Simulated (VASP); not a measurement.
Input of a VASP 6.6.1 run:

File POSCAR:

```
AlBP2
1.0
    1.7646833262      1.0188403934      5.9504098107
   -1.7646833262      1.0188403934      5.9504098107
    0.0000000000     -2.0376807868      5.9504098107
B Al P
1 1 2
Direct
    0.9950173907     -0.0042123146      0.0031232731
    0.5094905300      0.4918414710      0.4951052669
    0.3501123484      0.3782165410      0.3670608748
    0.8948643034      0.8818653706      0.8876179094
```

File INCAR.step1:

```
ALGO = Normal ; EDIFF = 1E-5
ENCUT = 460 ; GGA = PE
GGA_COMPAT = F ; ISMEAR = -1
LASPH = T ; LCHARG = F
LREAL = F ; LWAVE = T
NBANDS = 16 ; NELM = 120
PREC = Accurate ; SIGMA = 0.02
```

The input INCAR.step2:

```
ALGO = Normal ; EDIFF = 1E-6
ENCUT = 460 ; GGA_COMPAT = F
ISIF = 2 ; ISMEAR = -1
ISTART = 1 ; LASPH = T
LCHARG = F ; LMIXTAU = T
LREAL = F ; LWAVE = F
METAGGA = R2SCAN ; NBANDS = 16
NELM = 120 ; PREC = Accurate
SIGMA = 0.02
```

File KPOINTS:

```
k-points
0
Gamma
  4 4 4
```

Potentials or basis: VASP PAW PBE potentials, release 64 (B, Al, P).

The run is started by

```bash
$ cat potpaw_PBE.64/B/POTCAR potpaw_PBE.64/Al/POTCAR potpaw_PBE.64/P/POTCAR > POTCAR
$ cp INCAR.step1 INCAR
$ mpirun -np 1 vasp_std > vasp.out
$ cp INCAR.step2 INCAR
$ mpirun -np 1 vasp_std > vasp.out
```

(1) Estimate the pressure.

(2) Predict the largest force.

(3) Predict the band gap on the k mesh.

Answers

(1) 0.0 GPa.

(2) 0.595 eV/Å.

(3) 0.91 eV (least direct gap 1.72 eV).

Caveat: the k points lie up to 0.52 Å⁻¹ apart; the PAW data sets were made with another functional, which shifts forces and pressure a little.

Timing: the r2SCAN single point behind this (4 atoms in its input) took 7.3 min (wall time) on one MPI rank of Intel Xeon 8481C. The host was shared with other jobs, which can slow a run.
